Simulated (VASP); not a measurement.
# LiHClF: single point with PBE+D3(BJ)

The system is LiHClF.

```
Li F Cl H
1.0
     5.92404    0.00000    0.00000
     0.00000    5.92404    0.00000
     0.00000    0.00000    5.92404
Li F Cl H
3 3 3 3
Direct
  0.49527 0.14723 0.90044
  0.70551 0.40150 0.60987
  0.96362 0.94293 0.76309
  0.18265 0.14986 0.88658
  0.81262 0.65236 0.83468
  0.72589 0.12849 0.74066
  0.70364 0.37645 0.20456
  0.00992 0.86237 0.34566
  0.32294 0.50638 0.65597
  0.79091 0.57322 0.98339
  0.90639 0.02516 0.24566
  0.22085 0.30143 0.77110
```

```yaml
Program: VASP 6.6.1
Task: single point
Functional: PBE
Dispersion: D3(BJ)
Potentials_or_basis: VASP PAW PBE potentials, release 64 (Li_sv, F, Cl, H)
Cutoff: 650 eV
k_mesh: 1 × 1 × 1
Occupations: fermi-dirac, width 0.02 eV
Spin: no spin polarisation
Dipole_correction: no
Further_INCAR_settings: ALGO = Normal; EDIFF = 1e-06; NBANDS = 39
```

The pressure is 0.5 GPa. The largest force is 0.923 eV/Å and the dispersion energy per atom is -0.086 eV.

Forces in eV/Å, atoms in the order of the input:
```
Li  -0.368  0.052  0.845
Li   0.123  0.223 -0.278
Li  -0.056 -0.016  0.016
F   -0.042 -0.573 -0.068
F    0.242  0.245 -0.179
F    0.405 -0.139 -0.576
Cl   0.009 -0.137 -0.102
Cl   0.400 -0.369  0.062
Cl  -0.032  0.249 -0.331
H   -0.170 -0.430  0.401
H   -0.347  0.719 -0.005
H   -0.165  0.176  0.213
```

Stress tensor (GPa, compression positive):
```
 1.49 -0.29 -0.94
-0.29 -0.11 -0.61
-0.94 -0.61  0.13
```

Levels at points of the mesh, in eV from the Fermi level:
```tsv
k point	band 24	band 25	band 26	band 27	band 28	band 29	band 30	band 31
(0.00, 0.00, 0.00)	-1.31	-0.88	-0.74	-0.51	4.78	6.79	7.55	8.08
```

It took 26 s on 1 thread of Intel(R) Xeon(R) Processor (Emerald Rapids), on a shared host, peak memory 0.35 GiB.

Caveat: the k points lie up to 1.06 Å⁻¹ apart, too coarse for converged energies, forces and pressures; the atoms stand as in a frame of molecular dynamics.
